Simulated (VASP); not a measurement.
# AgO2 (Pnnm) in VASP: a series of runs

The runs below take AgO2 through single point, with PBE.

All numbers are computed with VASP 6.6.1; they aren't measurements. Logs are shortened: lines on timing, memory, paths and dates and some standing lists are left out, and cuts for length are marked.

## 1. The cell of the first run

It takes space group Pnnm (No. 58, orthorhombic). Conventional cell: a = 4.211 Å, b = 5.344 Å, c = 3.520 Å, α = 90.00°, β = 90.00°, γ = 90.00°. Within 3.3 Å of Ag (site symmetry 2/m) lie 12 O at 2.33 to 3.22 Å. Within 1.9 Å of O (site symmetry m) lie 1 O at 1.39 Å.

## 2. Single point, PBE

Contents of INCAR:

```
PREC     = Accurate       # precision mode
ENCUT    = 700            # plane-wave cutoff, eV
EDIFF    = 1E-6           # SCF threshold, eV
ISMEAR   = 0              # smearing method
SIGMA    = 0.2            # smearing width, eV
LREAL    = False          # projectors in reciprocal space
LASPH    = True           # aspherical terms in the spheres
NELM     = 120            # most SCF steps
ALGO     = Normal         # electronic algorithm
ISIF     = 2              # what is computed and relaxed
LWAVE    = False          # write WAVECAR
LCHARG   = False          # write CHGCAR
GGA      = PE             # functional
NBANDS   = 40             # bands
GGA_COMPAT= False
```

Contents of KPOINTS:

```
regular mesh
0
Gamma
  4 3 5
```

Contents of POSCAR:

```
AgO2
1.0
    4.2105945023      0.0000000000      0.0000000000
    0.0000000000      5.3435914828      0.0000000000
    0.0000000000      0.0000000000      3.5202446623
Ag O
2 4
Direct
    0.0000000000      0.0000000000      0.0000000000
    0.5000000000      0.5000000000      0.5000000000
    0.8667906407      0.5771691193      0.0000000000
    0.1332093593      0.4228308807      0.0000000000
    0.3667906407      0.9228308807      0.5000000000
    0.6332093593      0.0771691193      0.5000000000
```

Potentials or basis: VASP PAW PBE potentials, release 64 (Ag_sv_GW, O).

Run with:

```bash
$ cat potpaw_PBE.64/Ag_sv_GW/POTCAR potpaw_PBE.64/O/POTCAR > POTCAR
$ mpirun -np 1 vasp_std > vasp.out
```

OUTCAR:

```text
PREC = Accurate
   ENCUT = 700
   EDIFF = 1E-6
   ISMEAR = 0
   LREAL = False
   LASPH = True
   NELM = 120
   ISIF = 2
   GGA = PE

 ion  position               nearest neighbor table
   1  0.000  0.000  0.000-
   2  0.500  0.500  0.500-
   3  0.867  0.577  0.000-   4 1.39
   4  0.133  0.423  0.000-   3 1.39
   5  0.367  0.923  0.500-   6 1.39
   6  0.633  0.077  0.500-   5 1.39

  LATTYP: Found a simple orthorhombic cell.
 ALAT       =     3.5202446623
 B/A-ratio  =     1.1961084829
 C/A-ratio  =     1.5179602543

  Lattice vectors:

 A1 = (   0.0000000000,   0.0000000000,   3.5202446623)
 A2 = (   4.2105945023,   0.0000000000,   0.0000000000)
 A3 = (   0.0000000000,   5.3435914828,   0.0000000000)

Analysis of symmetry for initial positions (statically):
=====================================================================
 Subroutine PRICEL returns:
 Original cell was already a primitive cell.

 Routine SETGRP: Setting up the symmetry group for a
 simple orthorhombic supercell.

 Subroutine GETGRP returns: Found  8 space group operations
 (whereof  4 operations were pure point group operations)
 out of a pool of  8 trial point group operations.

The static configuration has the point symmetry C_2h.
 The point group associated with its full space group is D_2h.

Analysis of symmetry for dynamics (positions and initial velocities):
=====================================================================
 Subroutine PRICEL returns:
 Original cell was already a primitive cell.

 Routine SETGRP: Setting up the symmetry group for a
 simple orthorhombic supercell.

 Subroutine GETGRP returns: Found  8 space group operations
 (whereof  4 operations were pure point group operations)
 out of a pool of  8 trial point group operations.

The dynamic configuration has the point symmetry C_2h.
 The point group associated with its full space group is D_2h.

 Subroutine INISYM returns: Found  8 space group operations
 (whereof  4 operations are pure point group operations),
 and found     1 'primitive' translations

----------------------------------------------------------------------------------------

                                     Primitive cell

  volume of cell :      79.2044

  direct lattice vectors                    reciprocal lattice vectors
     4.210594502  0.000000000  0.000000000     0.237496154  0.000000000  0.000000000
     0.000000000  5.343591483  0.000000000     0.000000000  0.187140054  0.000000000
     0.000000000  0.000000000  3.520244662     0.000000000  0.000000000  0.284071164

  length of vectors
     4.210594502  5.343591483  3.520244662     0.237496154  0.187140054  0.284071164

  position of ions in fractional coordinates (direct lattice)
     0.000000000  0.000000000  0.000000000
     0.500000000  0.500000000  0.500000000
     0.866790641  0.577169119  0.000000000
     0.133209359  0.422830881  0.000000000
     0.366790641  0.922830881  0.500000000
     0.633209359  0.077169119  0.500000000

  ion indices of the primitive-cell ions
   primitive index   ion index
                 1           1
                 2           2
                 3           3
                 4           4
                 5           5
                 6           6

----------------------------------------------------------------------------------------

 KPOINTS: regular mesh

Automatic generation of k-mesh.
 Grid dimensions read from file:
 generate k-points for:    4    3    5

 Generating k-lattice:

  Cartesian coordinates                     Fractional coordinates (reciprocal lattice)
     0.059374038  0.000000000  0.000000000     0.250000000  0.000000000  0.000000000
     0.000000000  0.062380018  0.000000000     0.000000000  0.333333333  0.000000000
     0.000000000  0.000000000  0.056814233     0.000000000  0.000000000  0.200000000

  Length of vectors
     0.059374038  0.062380018  0.056814233

  Shift w.r.t. Gamma in fractional coordinates (k-lattice)
     0.000000000  0.000000000  0.000000000

 Subroutine IBZKPT returns following result:
 ===========================================

 Found     18 irreducible k-points:

 Following reciprocal coordinates:
            Coordinates               Weight
  0.000000  0.000000  0.000000      1.000000
  0.250000  0.000000  0.000000      2.000000
  0.500000  0.000000  0.000000      1.000000
  0.000000  0.333333  0.000000      2.000000
  0.250000  0.333333  0.000000      4.000000
  0.500000  0.333333  0.000000      2.000000
[... 10 lines left out ...]
  0.250000  0.333333  0.400000      8.000000
  0.500000  0.333333  0.400000      4.000000
   k-points           NKPTS =     18   k-points in BZ     NKDIM =     18   number of bands    NBANDS=     40
   number of dos      NEDOS =    301   number of ions     NIONS =      6
   total plane-waves  NPLWV =  51840
   dimension x,y,z NGX =    36 NGY =   48 NGZ =   30
   dimension x,y,z NGXF=    72 NGYF=   96 NGZF=   60
   ions per type =               2   4
   NGX,Y,Z   is equivalent  to a cutoff of  14.21, 14.93, 14.17 a.u.
   NGXF,Y,Z  is equivalent  to a cutoff of  28.43, 29.87, 28.34 a.u.
 SYSTEM =  unknown system
   PREC   = accura    normal or accurate (medium, high low for compatibility)
   ISTART =      0    job   : 0-new  1-cont  2-samecut
   ICHARG =      2    charge: 1-file 2-atom 10-const
   ISPIN  =      1    spin polarized calculation?
   LNONCOLLINEAR =      F non collinear calculations
   LSORBIT =      F    spin-orbit coupling
   LASPH  =      T    aspherical Exc in radial PAW
   ENCUT  =  700.0 eV  51.45 Ry    7.17 a.u.   9.08 11.53  7.59*2*pi/ulx,y,z
   NELM   =    120;   NELMIN=  2; NELMDL= -5     # of ELM steps
   EDIFF  = 0.1E-05   stopping-criterion for ELM
   LREAL  =      F    real-space projection
   EDIFFG = 0.1E-04   stopping-criterion for IOM
   NSW    =      0    number of steps for IOM
   IBRION =     -1    ionic relax: 0-MD 1-quasi-New 2-CG
   NFREE  =      0    steps in history (QN), initial steepest desc. (CG)
   ISIF   =      2    stress and relaxation
   ISYM   =      2    0-nonsym 1-usesym 2-fastsym
   POTIM  = 0.5000    time-step for ionic-motion
   TEBEG  =    0.0;   TEEND  =   0.0 temperature during run
   PSTRESS=    0.0 pullay stress
   NELECT =      62.0000    total number of electrons
   NUPDOWN=      -1.0000    fix difference up-down
   EMIN   =  10.00;   EMAX   =-10.00  energy-range for DOS
   EFERMI =   0.00;   METHOD = LEGACY
   ISMEAR =     0;   SIGMA  =   0.20  broadening in eV -4-tet -1-fermi 0-gaus
   EFERMI_NEDOS =   21; number of points for ismear=-14 and -15
   IALGO  =     38    algorithm
   IMIX   =      4    mixing-type and parameters
     AMIX     =   0.40;   BMIX     =  1.00
     AMIX_MAG =   1.60;   BMIX_MAG =  1.00
  volume/ion in A,a.u.               =      13.20        89.08
  Fermi-wavevector in a.u.,A,eV,Ry     =   1.508767  2.851157 30.972008  2.276378
  Thomas-Fermi vector in A             =   2.619178
   LORBIT       =      0    0 simple, 1 ext, 2 COOP (PROOUT), +10 PAW based schemes
   GGA     = PE    functional components
   LHFCALC =     F    Hartree Fock is set to
   AEXX    =    0.0000 exact exchange contribution
   IVDW    =     0    specifies the selected vdW correction
   LEPSILON=     F    determine dielectric tensor
   LRPA    =     F    only Hartree local field effects (RPA)
 non-spin polarized calculation
 Gauss-broadening in eV      SIGMA  =   0.20
  energy-cutoff  :      700.00
  volume of cell :       79.20
 maximum number of plane-waves:      3351
   NGX = 19   NGY = 23   NGZ = 15

 number of electron      61.9999986 magnetization

 Free energy of the ion-electron system (eV)
  ---------------------------------------------------
  ext. energy  EPLUGINS =         0.00000000
  ---------------------------------------------------
  free energy    TOTEN  =       -20.98320678 eV

  energy without entropy =      -20.88099831  energy(sigma->0) =      -20.93210255

 E-fermi :   3.5003     XC(G=0): -10.6114

 val. band max:        3.4990772369   @ k =   0.2500   0.0000   0.4000
 cond. band min:       3.5068652606   @ k =   0.2500   0.3333   0.0000
 fundamental gap:      0.0077880237
 Fermi energy:         3.5002827977

 k-point     1 :       0.0000    0.0000    0.0000
  band No.  band energies     occupation
      1     -87.3461      2.00000
      2     -87.3459      2.00000
      3     -50.8792      2.00000
      4     -50.8773      2.00000
      5     -50.8468      2.00000
      6     -50.8455      2.00000
[... 32 lines left out ...]
     39      13.9894      0.00000
     40      16.1788      0.00000

 k-point     2 :       0.2500    0.0000    0.0000
  band No.  band energies     occupation
      1     -87.3461      2.00000
      2     -87.3459      2.00000
      3     -50.8789      2.00000
      4     -50.8776      2.00000
      5     -50.8466      2.00000
      6     -50.8457      2.00000
[... 32 lines left out ...]
     39      13.3856      0.00000
     40      14.1086      0.00000

 k-point     3 :       0.5000    0.0000    0.0000
  band No.  band energies     occupation
      1     -87.3460      2.00000
      2     -87.3460      2.00000
      3     -50.8783      2.00000
      4     -50.8783      2.00000
      5     -50.8461      2.00000
      6     -50.8461      2.00000
[... 32 lines left out ...]
     39      12.4128      0.00000
     40      12.4128      0.00000

 k-point     4 :       0.0000    0.3333    0.0000
  band No.  band energies     occupation
      1     -87.3461      2.00000
      2     -87.3459      2.00000
      3     -50.8787      2.00000
      4     -50.8778      2.00000
      5     -50.8465      2.00000
      6     -50.8458      2.00000
[... 32 lines left out ...]
     39      14.2801      0.00000
     40      14.8503      0.00000
[... 514 lines left out ...]
     39      14.3513      0.00000
     40      14.6033      0.00000

 k-point    17 :       0.2500    0.3333    0.4000
  band No.  band energies     occupation
      1     -87.3458      2.00000
      2     -87.3458      2.00000
      3     -50.8780      2.00000
      4     -50.8777      2.00000
      5     -50.8528      2.00000
      6     -50.8526      2.00000
[... 32 lines left out ...]
     39      12.4815      0.00000
     40      13.0327      0.00000

 k-point    18 :       0.5000    0.3333    0.4000
  band No.  band energies     occupation
      1     -87.3458      2.00000
      2     -87.3458      2.00000
      3     -50.8779      2.00000
      4     -50.8779      2.00000
      5     -50.8527      2.00000
      6     -50.8527      2.00000
[... 32 lines left out ...]
     39      12.7918      0.00000
     40      12.7918      0.00000

------------------------ aborting loop because EDIFF is reached ----------------------------------------

  FORCE on cell =-STRESS in cart. coord.  units (eV):
  Direction    XX          YY          ZZ          XY          YZ          ZX
  --------------------------------------------------------------------------------------
  -------------------------------------------------------------------------------------
  Total        0.1549201     -0.0003617      0.0046148      0.0000000      0.0000000      0.0000000
  in kB        3.1337828     -0.0073174      0.0933500      0.0000000      0.0000000      0.0000000
  external PRESSURE =       1.0732718 kB  Pullay stress =       0.0000000 kB

 VOLUME and BASIS-vectors are now :
 -----------------------------------------------------------------------------
  energy-cutoff  :      700.00
  volume of cell :       79.20
      direct lattice vectors                 reciprocal lattice vectors
     4.210594502  0.000000000  0.000000000     0.237496154  0.000000000  0.000000000
     0.000000000  5.343591483  0.000000000     0.000000000  0.187140054  0.000000000
     0.000000000  0.000000000  3.520244662     0.000000000  0.000000000  0.284071164

 POSITION                                       TOTAL-FORCE (eV/Angst)
 -----------------------------------------------------------------------------------
      0.00000      0.00000      0.00000         0.000000     -0.000000      0.000000
      2.10530      2.67180      1.76012         0.000000     -0.000000      0.000000
      3.64970      3.08416      0.00000        -0.183061      0.146208     -0.000000
      0.56089      2.25944      0.00000         0.183061     -0.146208      0.000000
      1.54441      4.93123      1.76012        -0.183061     -0.146208      0.000000
      2.66619      0.41236      1.76012         0.183061      0.146208     -0.000000
 -----------------------------------------------------------------------------------
    total drift:                                0.000000      0.000000      0.000000

  FREE ENERGIE OF THE ION-ELECTRON SYSTEM (eV)
  ---------------------------------------------------
  free  energy   TOTEN  =       -20.9832067811 eV

  energy  without entropy=      -20.8809983089  energy(sigma->0) =      -20.93210255
```

Run time: 47 s. Hardware: 1 thread of Intel Xeon 6975P-C (Granite Rapids), shared host; peak memory 0.26 GiB.

What came out:

| Quantity | Value |
| --- | --- |
| Free energy | -20.9832 eV |
| Pressure | 0.1 GPa |
| Largest force | 0.234 eV/Å |
| Band gap on the k mesh | zero (bands 31 and 32 overlap by 1.60 eV) |

Forces on the atoms (eV/Å):
```
Ag   0.000  0.000  0.000
Ag   0.000  0.000  0.000
O   -0.183  0.146  0.000
O    0.183 -0.146  0.000
O   -0.183 -0.146  0.000
O    0.183  0.146  0.000
```

Caveat: the k points lie up to 0.39 Å⁻¹ apart, too coarse for converged energies and pressures of a metal.

## 3. Single point, PBE

Contents of INCAR:

```
SYSTEM = AgO2
PREC = Accurate
ENCUT = 700
EDIFF = 1E-6
ISMEAR = 0
SIGMA = 0.1
LREAL = .FALSE.
LASPH = .TRUE.
NELM = 120
ALGO = Normal
ISIF = 2
LWAVE = .FALSE.
LCHARG = .TRUE.
GGA = PE
LELF = .TRUE.
LVHAR = .TRUE.
NBANDS = 40
GGA_COMPAT = .FALSE.
```

Contents of KPOINTS:

```
Automatic mesh
0
G
  8 6 10
  0 0 0
```

Contents of POSCAR:

```
AgO2
1.0
    4.2004625989      0.0000000000      0.0000000000
    0.0000000000      5.2699669968      0.0000000000
    0.0000000000      0.0000000000      3.5719646347
Ag O
2 4
Direct
    0.0000000000      0.0000000000      0.0000000000
    0.5000000000      0.5000000000      0.5000000000
    0.8669786946      0.5786026531      0.0000000000
    0.1330213054      0.4213973469      0.0000000000
    0.3669786946      0.9213973469      0.5000000000
    0.6330213054      0.0786026531      0.5000000000
```

Potentials or basis: VASP PAW PBE potentials, release 64 (Ag_sv_GW, O).

Run with:

```bash
$ cat potpaw_PBE.64/Ag_sv_GW/POTCAR potpaw_PBE.64/O/POTCAR > POTCAR
$ mpirun -np 1 vasp_std > vasp.out
```

It took 9.5 min on 1 thread of Intel Xeon Platinum 8175M at 2.50GHz (Skylake/Cascade Lake), shared host; peak memory 0.62 GiB.

Results (log left out):

```
Free energy            : -21.0172 eV
Pressure               : 0.1 GPa
Largest force          : 0.274 eV/Å
Band gap on the k mesh : zero (bands 31 and 32 overlap by 2.27 eV)
```

Forces in eV/Å, atoms in the order of the input:
```
Ag   0.000  0.000  0.000
Ag   0.000  0.000  0.000
O   -0.220  0.163  0.000
O    0.220 -0.163  0.000
O   -0.220 -0.163  0.000
O    0.220  0.163  0.000
```

Stress tensor (GPa, compression positive):
```
 0.64  0.00  0.00
 0.00  0.19  0.00
 0.00  0.00 -0.40
```

Levels at points of the mesh, in eV from the Fermi level:
| k point | band 28 | band 29 | band 30 | band 31 | band 32 | band 33 | band 34 | band 35 |
| --- | --- | --- | --- | --- | --- | --- | --- | --- |
| (0.00, 0.00, 0.00) | -2.57 | -1.44 | 0.57 | 0.58 | 0.94 | 2.16 | 4.29 | 4.79 |
| (0.50, 0.00, 0.00) | -1.83 | -0.89 | -0.89 | -0.28 | -0.28 | 2.76 | 2.76 | 6.64 |
| (0.00, 0.50, 0.00) | -2.53 | -0.82 | -0.82 | 0.43 | 0.43 | 2.88 | 2.88 | 5.95 |
| (0.50, 0.50, 0.00) | -1.75 | -1.31 | -1.31 | -1.15 | -1.15 | 3.58 | 3.58 | 5.17 |
| (0.00, 0.00, 0.50) | -2.17 | -1.19 | -1.19 | -0.39 | -0.39 | 5.00 | 5.00 | 5.02 |
| (0.50, 0.00, 0.50) | -2.58 | -1.41 | -1.41 | 0.78 | 0.78 | 4.10 | 4.10 | 6.27 |
| (0.00, 0.50, 0.50) | -1.87 | -1.50 | -1.50 | -1.49 | -1.49 | 4.74 | 4.74 | 6.54 |
| (0.50, 0.50, 0.50) | -2.69 | -0.60 | -0.60 | -0.34 | -0.34 | 3.94 | 3.94 | 6.83 |
